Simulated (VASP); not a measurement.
# Au (Pm-3m) in VASP: single point with PBEsol

Aim: the single point of Au with PBEsol.

Program: VASP 6.6.1. These are calculated values, not measurements. Logs are shortened: lines on timing, memory, paths and dates and some standing lists are left out, and cuts for length are marked.

## 1. The cell of the first run

Symmetry: Pm-3m, No. 221, cubic system. The conventional cell has a = 5.473 Å, b = 5.473 Å, c = 5.473 Å, α = 90.00°, β = 90.00°, γ = 90.00°.

## 2. Single point, PBEsol

INCAR

```
PREC = Accurate
ENCUT = 500
EDIFF = 1E-6
ISMEAR = -1
SIGMA = 0.1
LREAL = F
LASPH = T
NELM = 120
ALGO = Normal
ISIF = 2
LWAVE = F
LCHARG = F
GGA = PS
NBANDS = 12
GGA_COMPAT = F
```

KPOINTS

```
Automatic mesh
0
Gamma
  4 4 4
```

POSCAR

```
Au
1.0
    5.4725400000      0.0000000000      0.0000000000
    0.0000000000      5.4725400000      0.0000000000
    0.0000000000      0.0000000000      5.4725400000
Au
1
Direct
    0.0000000000      0.0000000000      0.0000000000
```

Potentials or basis: VASP PAW PBE potentials, release 64 (Au).

The run is started by

```
$ cat potpaw_PBE.64/Au/POTCAR > POTCAR
$ mpirun -np 1 vasp_std > vasp.out
```

OUTCAR:

```text
PREC = Accurate
   ENCUT = 500
   EDIFF = 1E-6
   ISMEAR = -1
   LREAL = F
   LASPH = T
   NELM = 120
   ISIF = 2
   GGA = PS

 ion  position               nearest neighbor table
   1  0.000  0.000  0.000-

  LATTYP: Found a simple cubic cell.
 ALAT       =     5.4725400000

  Lattice vectors:

 A1 = (   5.4725400000,   0.0000000000,   0.0000000000)
 A2 = (   0.0000000000,   5.4725400000,   0.0000000000)
 A3 = (   0.0000000000,   0.0000000000,   5.4725400000)

Analysis of symmetry for initial positions (statically):
=====================================================================
 Subroutine PRICEL returns:
 Original cell was already a primitive cell.

 Routine SETGRP: Setting up the symmetry group for a
 simple cubic supercell.

 Subroutine GETGRP returns: Found 48 space group operations
 (whereof 48 operations were pure point group operations)
 out of a pool of 48 trial point group operations.

The static configuration has the point symmetry O_h .

Analysis of symmetry for dynamics (positions and initial velocities):
=====================================================================
 Subroutine PRICEL returns:
 Original cell was already a primitive cell.

 Routine SETGRP: Setting up the symmetry group for a
 simple cubic supercell.

 Subroutine GETGRP returns: Found 48 space group operations
 (whereof 48 operations were pure point group operations)
 out of a pool of 48 trial point group operations.

The dynamic configuration has the point symmetry O_h .

 Subroutine INISYM returns: Found 48 space group operations
 (whereof 48 operations are pure point group operations),
 and found     1 'primitive' translations

----------------------------------------------------------------------------------------

                                     Primitive cell

  volume of cell :     163.8954

  direct lattice vectors                    reciprocal lattice vectors
     5.472540000  0.000000000  0.000000000     0.182730505  0.000000000  0.000000000
     0.000000000  5.472540000  0.000000000     0.000000000  0.182730505  0.000000000
     0.000000000  0.000000000  5.472540000     0.000000000  0.000000000  0.182730505

  length of vectors
     5.472540000  5.472540000  5.472540000     0.182730505  0.182730505  0.182730505

  position of ions in fractional coordinates (direct lattice)
     0.000000000  0.000000000  0.000000000

  ion indices of the primitive-cell ions
   primitive index   ion index
                 1           1

[... 64 lines left out ...]
   POTIM  = 0.5000    time-step for ionic-motion
   TEBEG  =    0.0;   TEEND  =   0.0 temperature during run
   PSTRESS=    0.0 pullay stress
   NELECT =      11.0000    total number of electrons
   NUPDOWN=      -1.0000    fix difference up-down
   EMIN   =  10.00;   EMAX   =-10.00  energy-range for DOS
   EFERMI =   0.00;   METHOD = LEGACY
   ISMEAR =    -1;   SIGMA  =   0.10  broadening in eV -4-tet -1-fermi 0-gaus
   EFERMI_NEDOS =   21; number of points for ismear=-14 and -15
   IALGO  =     38    algorithm
   IMIX   =      4    mixing-type and parameters
     AMIX     =   0.40;   BMIX     =  1.00
     AMIX_MAG =   1.60;   BMIX_MAG =  1.00
  volume/ion in A,a.u.               =     163.90      1106.02
  Fermi-wavevector in a.u.,A,eV,Ry     =   0.665299  1.257233  6.022246  0.442623
  Thomas-Fermi vector in A             =   1.739251
   LORBIT       =      0    0 simple, 1 ext, 2 COOP (PROOUT), +10 PAW based schemes
   GGA     = PS    functional components
   LHFCALC =     F    Hartree Fock is set to
   AEXX    =    0.0000 exact exchange contribution
   IVDW    =     0    specifies the selected vdW correction
   LEPSILON=     F    determine dielectric tensor
   LRPA    =     F    only Hartree local field effects (RPA)
 non-spin polarized calculation
  energy-cutoff  :      500.00
  volume of cell :      163.90
 maximum number of plane-waves:      4224
 NGX is ok and might be reduce to    40
   NGX = 19   NGY = 19   NGZ = 19

 number of electron      10.9999995 magnetization

 Free energy of the ion-electron system (eV)
  ---------------------------------------------------
  ext. energy  EPLUGINS =         0.00000000
  ---------------------------------------------------
  free energy    TOTEN  =        -0.20543766 eV

  energy without entropy =       -0.09728896  energy(sigma->0) =       -0.15136331

 E-fermi :  -4.3977     XC(G=0):  -3.3350

 val. band max:       -4.4120808115   @ k =   0.2500   0.2500   0.2500
 cond. band min:      -4.3864908805   @ k =   0.5000   0.2500   0.0000
 fundamental gap:      0.0255899310
 Fermi energy:        -4.3976738060

 k-point     1 :       0.0000    0.0000    0.0000
  band No.  band energies     occupation
      1      -5.5526      1.99998
      2      -5.5526      1.99998
      3      -5.5050      1.99997
      4      -5.5050      1.99997
      5      -5.5050      1.99997
      6      -4.7435      1.93897
      7       1.8636      0.00000
      8       1.8636      0.00000
      9       1.8636      0.00000
     10       1.9740      0.00000
     11       4.3279      0.00000
     12       4.3279      0.00000
[... 121 lines left out ...]
 k-point    10 :       0.5000    0.5000    0.5000
  band No.  band energies     occupation
      1      -5.5330      1.99998
      2      -5.5330      1.99998
      3      -5.5330      1.99998
      4      -5.4867      1.99996
      5      -5.4867      1.99996
      6      -4.0699      0.07271
      7       0.6924      0.00000
      8       0.6924      0.00000
      9       0.6924      0.00000
     10       3.3784      0.00000
     11       3.3784      0.00000
     12       3.3784      0.00000

------------------------ aborting loop because EDIFF is reached ----------------------------------------

  FORCE on cell =-STRESS in cart. coord.  units (eV):
  Direction    XX          YY          ZZ          XY          YZ          ZX
  --------------------------------------------------------------------------------------
  -------------------------------------------------------------------------------------
  Total       -0.2135465     -0.2135465     -0.2135465      0.0000000      0.0000000     -0.0000000
  in kB       -2.0875466     -2.0875466     -2.0875466      0.0000000      0.0000000     -0.0000000
  external PRESSURE =      -2.0875466 kB  Pullay stress =       0.0000000 kB

 VOLUME and BASIS-vectors are now :
 -----------------------------------------------------------------------------
  energy-cutoff  :      500.00
  volume of cell :      163.90
      direct lattice vectors                 reciprocal lattice vectors
     5.472540000  0.000000000  0.000000000     0.182730505  0.000000000  0.000000000
     0.000000000  5.472540000  0.000000000     0.000000000  0.182730505  0.000000000
     0.000000000  0.000000000  5.472540000     0.000000000  0.000000000  0.182730505

 POSITION                                       TOTAL-FORCE (eV/Angst)
 -----------------------------------------------------------------------------------
      0.00000      0.00000      0.00000         0.000000      0.000000      0.000000
 -----------------------------------------------------------------------------------
    total drift:                               -0.000000     -0.000000      0.000000

  FREE ENERGIE OF THE ION-ELECTRON SYSTEM (eV)
  ---------------------------------------------------
  free  energy   TOTEN  =        -0.2054376602 eV

  energy  without entropy=       -0.0972889637  energy(sigma->0) =       -0.15136331
```

stdout:

```text
POSCAR found type information on POSCAR Au
 POSCAR found :  1 types and       1 ions
 scaLAPACK will be used
 -----------------------------------------------------------------------------
|                                                                             |
|                                                                             |
|     You enforced a specific xc type in the INCAR file but a different       |
|     I HOPE YOU KNOW WHAT YOU ARE DOING!                                     |
|                                                                             |
 -----------------------------------------------------------------------------

 LDA part: xc-table for (Slater+PW92), standard interpolation
 POSCAR, INCAR and KPOINTS ok, starting setup
 FFT: planning ... GRIDC
 FFT: planning ... GRID_SOFT
 FFT: planning ... GRID
 WAVECAR not read
 entering main loop
```

It took 18 s on 1 thread of Intel Xeon 8259CL, shared host; peak memory 0.23 GiB.

What came out:

| Quantity | Value |
| --- | --- |
| Free energy | -0.2054 eV |
| Pressure | -0.2 GPa |

Caveat: the PAW data sets were made with another functional, which shifts forces and pressure a little; spin-orbit coupling is left out, which moves the levels of the heavy elements.
